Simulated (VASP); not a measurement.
# Sc4Al in VASP: notebook, part 2 of 3

VASP 6.6.1. Earlier steps stand in the parts before.

## Step 3: Single point, PBE

This run uses another cell than the first one, of 22.41 Å³/atom.

The input, INCAR:

```
SYSTEM = Sc4Al
PREC = Accurate
ENCUT = 520
EDIFF = 1E-7
ISMEAR = 0
SIGMA = 0.2
LREAL = .FALSE.
LASPH = .TRUE.
NELM = 100
ALGO = Fast
ISIF = 2
LWAVE = .FALSE.
LCHARG = .FALSE.
GGA = PE
NBANDS = 58
```

The input, KPOINTS:

```
Automatic mesh
0
G
  4 4 4
  0 0 0
```

The input, POSCAR:

```
Sc4Al
1.0
   -3.5109882322     -3.5394698036      2.2340630223
   -3.5423934291      3.5708598877      2.2356359116
   -7.0518792109      0.0304969411     -4.4664493312
Sc Al
8 2
Direct
    0.0035822805      0.6050205462      0.8039019366
    0.5026202710      0.1055932135      0.3046341527
    0.5072193078      0.2925873772      0.8996446744
    0.0073526445      0.7920094817      0.3995879903
    0.9923919083      0.2076512019      0.6005346872
    0.4927307872      0.7082939292      0.1000146680
    0.4974175399      0.8943360198      0.6960582238
    0.9969500619      0.3946488653      0.1957110334
   -0.0000583409      0.0001707180     -0.0001529416
    0.4997935398      0.4996886473      0.5000655751
```

Potentials or basis: VASP PAW PBE potentials, release 64 (Sc_sv, Al).

Command:

```
$ cat potpaw_PBE.64/Sc_sv/POTCAR potpaw_PBE.64/Al/POTCAR > POTCAR
$ mpirun -np 1 vasp_std > vasp.out
```

OUTCAR:

```text
SYSTEM = Sc4Al
   PREC = Accurate
   ENCUT = 520
   EDIFF = 1E-7
   ISMEAR = 0
   LREAL = .FALSE.
   LASPH = .TRUE.
   NELM = 100
   ISIF = 2
   GGA = PE

 ion  position               nearest neighbor table
   1  0.004  0.605  0.804-   8 3.08   7 3.08   9 3.12   4 3.18   3 3.18  10 3.19   3 3.19   9 3.19
                             5 3.19   6 3.19   5 3.20   7 3.20
   2  0.503  0.106  0.305-   7 3.08   8 3.08  10 3.11   4 3.18   3 3.19   5 3.19   4 3.19   6 3.19
                            10 3.19   9 3.20   8 3.20   6 3.20
   3  0.507  0.293  0.900-   5 3.10   6 3.10   9 3.12  10 3.16   9 3.16   1 3.18   2 3.19   7 3.19
                             1 3.19   8 3.19   7 3.20   6 3.23
   4  0.007  0.792  0.400-   6 3.10   5 3.10  10 3.12   9 3.16  10 3.17   1 3.18   2 3.18   7 3.19
                             8 3.19   2 3.19   8 3.20   5 3.23
   5  0.992  0.208  0.601-   3 3.10   4 3.10  10 3.12   9 3.16  10 3.16   7 3.18   8 3.19   2 3.19
                             1 3.19   7 3.20   1 3.20   4 3.23
   6  0.493  0.708  0.100-   4 3.10   3 3.10   9 3.12   9 3.16  10 3.17   7 3.18   8 3.19   8 3.19
                             1 3.19   2 3.19   2 3.20   3 3.23
   7  0.497  0.894  0.696-   2 3.08   1 3.08  10 3.12   6 3.18   5 3.18   3 3.19   4 3.19   9 3.19
                            10 3.19   5 3.20   3 3.20   1 3.20
   8  0.997  0.395  0.196-   1 3.08   2 3.08   9 3.11   6 3.19   5 3.19   3 3.19  10 3.19   4 3.19
                             9 3.19   6 3.19   4 3.20   2 3.20
   9  1.000  0.000  1.000-   8 3.11   1 3.12   6 3.12   3 3.12   5 3.16   6 3.16   4 3.16   3 3.16
                             1 3.19   7 3.19   8 3.19   2 3.20
  10  0.500  0.500  0.500-   2 3.11   7 3.12   4 3.12   5 3.12   3 3.16   5 3.16   6 3.17   4 3.17
                             1 3.19   8 3.19   7 3.19   2 3.19

  LATTYP: Found a triclinic cell.
 ALAT       =     5.5043309742
 B/A-ratio  =     1.2917826443
 C/A-ratio  =     1.6234758553
 COS(alpha) =     0.0003218985
 COS(beta)  =     0.4063324618
 COS(gamma) =     0.6516624031

  Lattice vectors:

 A1 = (   3.5423934291,  -3.5708598877,  -2.2356359116)
 A2 = (   0.0314051969,  -7.1103296913,  -0.0015728893)
 A3 = (   0.0015024504,  -0.0008931430,  -8.9361482651)

Analysis of symmetry for initial positions (statically):
=====================================================================
 Subroutine PRICEL returns:
 Original cell was already a primitive cell.

 Routine SETGRP: Setting up the symmetry group for a
 triclinic supercell.

 Subroutine GETGRP returns: Found  1 space group operations
 (whereof  1 operations were pure point group operations)
 out of a pool of  2 trial point group operations.

The static configuration has the point symmetry C_1 .

Analysis of symmetry for dynamics (positions and initial velocities):
=====================================================================
 Subroutine PRICEL returns:
 Original cell was already a primitive cell.

 Routine SETGRP: Setting up the symmetry group for a
 triclinic supercell.

 Subroutine GETGRP returns: Found  1 space group operations
 (whereof  1 operations were pure point group operations)
 out of a pool of  2 trial point group operations.

The dynamic configuration has the point symmetry C_1 .

 Subroutine INISYM returns: Found  1 space group operations
[... 96 lines left out ...]
   number of dos      NEDOS =    301   number of ions     NIONS =     10
   total plane-waves  NPLWV = 112896
   dimension x,y,z NGX =    42 NGY =   42 NGZ =   64
   dimension x,y,z NGXF=    84 NGYF=   84 NGZF=  128
   ions per type =               8   2
   NGX,Y,Z   is equivalent  to a cutoff of  12.78, 12.69, 12.75 a.u.
   NGXF,Y,Z  is equivalent  to a cutoff of  25.56, 25.37, 25.49 a.u.
 SYSTEM =  Sc4Al
   PREC   = accura    normal or accurate (medium, high low for compatibility)
   ISTART =      0    job   : 0-new  1-cont  2-samecut
   ICHARG =      2    charge: 1-file 2-atom 10-const
   ISPIN  =      1    spin polarized calculation?
   LNONCOLLINEAR =      F non collinear calculations
   LSORBIT =      F    spin-orbit coupling
   LASPH  =      T    aspherical Exc in radial PAW
   ENCUT  =  520.0 eV  38.22 Ry    6.18 a.u.  10.16 10.23 15.52*2*pi/ulx,y,z
   NELM   =    100;   NELMIN=  2; NELMDL= -5     # of ELM steps
   EDIFF  = 0.1E-06   stopping-criterion for ELM
   LREAL  =      F    real-space projection
   EDIFFG = 0.1E-05   stopping-criterion for IOM
   NSW    =      0    number of steps for IOM
   IBRION =     -1    ionic relax: 0-MD 1-quasi-New 2-CG
   NFREE  =      0    steps in history (QN), initial steepest desc. (CG)
   ISIF   =      2    stress and relaxation
   ISYM   =      2    0-nonsym 1-usesym 2-fastsym
   POTIM  = 0.5000    time-step for ionic-motion
   TEBEG  =    0.0;   TEEND  =   0.0 temperature during run
   PSTRESS=    0.0 pullay stress
   NELECT =      94.0000    total number of electrons
   NUPDOWN=      -1.0000    fix difference up-down
   EMIN   =  10.00;   EMAX   =-10.00  energy-range for DOS
   EFERMI =   0.00;   METHOD = LEGACY
   ISMEAR =     0;   SIGMA  =   0.20  broadening in eV -4-tet -1-fermi 0-gaus
   EFERMI_NEDOS =   21; number of points for ismear=-14 and -15
   IALGO  =     68    algorithm
   IMIX   =      4    mixing-type and parameters
     AMIX     =   0.40;   BMIX     =  1.00
     AMIX_MAG =   1.60;   BMIX_MAG =  1.00
  volume/ion in A,a.u.               =      22.41       151.20
  Fermi-wavevector in a.u.,A,eV,Ry     =   1.225556  2.315965 20.435783  1.501988
  Thomas-Fermi vector in A             =   2.360590
   LORBIT       =      0    0 simple, 1 ext, 2 COOP (PROOUT), +10 PAW based schemes
   GGA     = PE    functional components
   LHFCALC =     F    Hartree Fock is set to
   AEXX    =    0.0000 exact exchange contribution
   IVDW    =     0    specifies the selected vdW correction
   LEPSILON=     F    determine dielectric tensor
   LRPA    =     F    only Hartree local field effects (RPA)
 non-spin polarized calculation
 RMM-DIIS sequential band-by-band and
 Gauss-broadening in eV      SIGMA  =   0.20
  energy-cutoff  :      520.00
  volume of cell :      224.05
 maximum number of plane-waves:      6067
 NGX is ok and might be reduce to    42

 number of electron      94.0000012 magnetization

 Free energy of the ion-electron system (eV)
  ---------------------------------------------------
  ext. energy  EPLUGINS =         0.00000000
  ---------------------------------------------------
  free energy    TOTEN  =       -58.97414555 eV

  energy without entropy =      -58.64443062  energy(sigma->0) =      -58.80928809

 E-fermi :   4.3817     XC(G=0): -10.0344

 val. band max:        4.3704503102   @ k =   0.5000   0.5000   0.2500
 cond. band min:       4.3873821919   @ k =   0.5000   0.2500   0.5000
 fundamental gap:      0.0169318817
 Fermi energy:         4.3817413230

 k-point     1 :       0.0000    0.0000    0.0000
  band No.  band energies     occupation
      1     -44.9486      2.00000
      2     -44.8974      2.00000
      3     -44.8901      2.00000
      4     -44.8760      2.00000
      5     -44.8713      2.00000
      6     -44.8678      2.00000
[... 1453 lines left out ...]
     57       5.7955      0.00000
     58       5.9798      0.00000

 [... further k-points ...]

------------------------ aborting loop because EDIFF is reached ----------------------------------------

  FORCE on cell =-STRESS in cart. coord.  units (eV):
  Direction    XX          YY          ZZ          XY          YZ          ZX
  --------------------------------------------------------------------------------------
  -------------------------------------------------------------------------------------
  Total        0.0395011      0.0261404      0.0888150      0.0717717     -0.0153013      0.0250608
  in kB        0.2824662      0.1869263      0.6351027      0.5132287     -0.1094173      0.1792060
  external PRESSURE =       0.3681651 kB  Pullay stress =       0.0000000 kB

 VOLUME and BASIS-vectors are now :
 -----------------------------------------------------------------------------
  energy-cutoff  :      520.00
  volume of cell :      224.05
      direct lattice vectors                 reciprocal lattice vectors
    -3.510988232 -3.539469804  2.234063022    -0.071488308 -0.140980962  0.111907108
    -3.542393429  3.570859888  2.235635912    -0.070254167  0.140305404  0.111879202
    -7.051879211  0.030496941 -4.466449331    -0.070922583 -0.000288496 -0.111916932

 POSITION                                       TOTAL-FORCE (eV/Angst)
 -----------------------------------------------------------------------------------
     -7.82482      2.17228     -2.22998        -0.017451      0.001978      0.000187
     -4.28699     -1.39266     -0.00168        -0.002159     -0.010616      0.010105
     -9.16149     -0.72306     -2.23094         0.004832     -0.021784      0.001411
     -5.64927      2.81432      0.00233         0.005732     -0.007687      0.006909
     -8.45476     -2.75273     -0.00096        -0.003639      0.006843     -0.002400
     -4.94432      0.78826      2.23757        -0.012412      0.006551     -0.014211
     -9.82304      1.45418      0.00176         0.023771      0.017431      0.000670
     -6.27841     -2.11347      2.23541         0.010340      0.006976     -0.005308
    -10.56219     -3.50816     -2.23145        -0.002796     -0.002317     -0.003056
     -7.05127      0.03056      0.00017        -0.006219      0.002627      0.005693
 -----------------------------------------------------------------------------------
    total drift:                                0.000061     -0.000002      0.000010

  FREE ENERGIE OF THE ION-ELECTRON SYSTEM (eV)
  ---------------------------------------------------
  free  energy   TOTEN  =       -58.9741455518 eV

  energy  without entropy=      -58.6444306183  energy(sigma->0) =      -58.80928809
```

Run time: 15 min. Hardware: 1 thread of AMD EPYC 7R13 (Zen 3), shared host; peak memory 0.51 GiB.

Results:

```yaml
Free_energy: -58.9741 eV
Pressure: 0.0 GPa
Largest_force: 0.029 eV/Å
Band_gap_on_the_k_mesh: zero (bands 47 and 48 overlap by 0.23 eV)
```

Forces in eV/Å, atoms in the order of the input:
```
Sc  -0.017  0.002  0.000
Sc  -0.002 -0.011  0.010
Sc   0.005 -0.022  0.001
Sc   0.006 -0.008  0.007
Sc  -0.004  0.007 -0.002
Sc  -0.012  0.007 -0.014
Sc   0.024  0.017  0.001
Sc   0.010  0.007 -0.005
Al  -0.003 -0.002 -0.003
Al  -0.006  0.003  0.006
```

Stress tensor (GPa, compression positive):
```
 0.03  0.05  0.02
 0.05  0.02 -0.01
 0.02 -0.01  0.06
```

Levels at points of the mesh, in eV from the Fermi level:
```csv
k point,band 45,band 46,band 47,band 48,band 49,band 50
"(0.00, 0.00, 0.00)",-0.17,-0.08,-0.02,0.05,0.10,0.32
"(0.50, 0.00, 0.00)",-0.14,-0.14,0.05,0.05,0.19,0.19
"(0.00, 0.50, 0.00)",-0.15,-0.15,-0.08,-0.07,0.11,0.12
"(0.50, 0.50, 0.00)",-0.29,-0.17,0.04,0.10,0.32,0.43
"(0.00, 0.00, 0.50)",-0.39,-0.39,-0.15,-0.14,0.18,0.18
"(0.50, 0.00, 0.50)",-0.36,-0.19,-0.19,0.09,0.34,0.42
"(0.00, 0.50, 0.50)",-0.38,-0.19,-0.19,0.09,0.34,0.42
"(0.50, 0.50, 0.50)",-0.12,-0.12,0.06,0.06,0.15,0.15
```

[end of part 2 of 3]
